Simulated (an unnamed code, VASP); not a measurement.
# YGa3As2: VASP beside the unnamed code

```
Y Ga As
1.0
     4.37234    0.00000    0.00000
     0.00000    4.37234    0.00000
     0.00000    0.00000    6.18342
Y Ga As
1 3 2
Direct
  0.50000 0.50000 0.00000
  0.00000 0.00000 0.00000
  0.50000 0.50000 0.50000
  0.00000 0.00000 0.50000
  0.50000 0.00000 0.75000
  0.00000 0.50000 0.25000
```

Alike in both runs: task relaxation of cell and atoms; functional PBE; k mesh 4 × 4 × 4; occupations gaussian, width 0.1 eV; no spin polarisation.

|  | VASP | unnamed code |
| --- | --- | --- |
| version | VASP 6.6.1 | unnamed code |
| potentials or method | VASP PAW PBE potentials, release 64 (Y_sv, Ga_d, As_d) | scalar-relativistic, plane waves, PAW |
| plane-wave cutoff (eV) | 510 | 420 |
| valence electrons in the cell | 80 | 80 |

```csv
,VASP,unnamed code,unnamed code less VASP
"gap on the k mesh at the Fermi level, each at its own relaxed structure (eV)",none,none,-
relaxed volume (Å³/atom),24.92,23.19,-1.733
relaxed length of the cell vector where the two differ most in proportion (Å),7.797,7.367,-0.4296
```

A gap of «none» marks a metal or a gap that the smearing closes. One of these differences is far larger than is usual between the two programs; its cause wasn't traced.

Noted on VASP's run: the volume moved by over 15 %.

Cost of the runs:

- unnamed code: 153 s of wall time on 1 thread of an Arm Neoverse V1, started by `dft run input.yaml --threads 1 --pin off --max-ram 2560MiB --backend cpu --events-out ev --progress --plain --runs-dir out`.

Each run was timed once on a shared host, so it is rough. The unnamed code's time covers its whole relaxation, of 12 steps. The unnamed code was a development build.
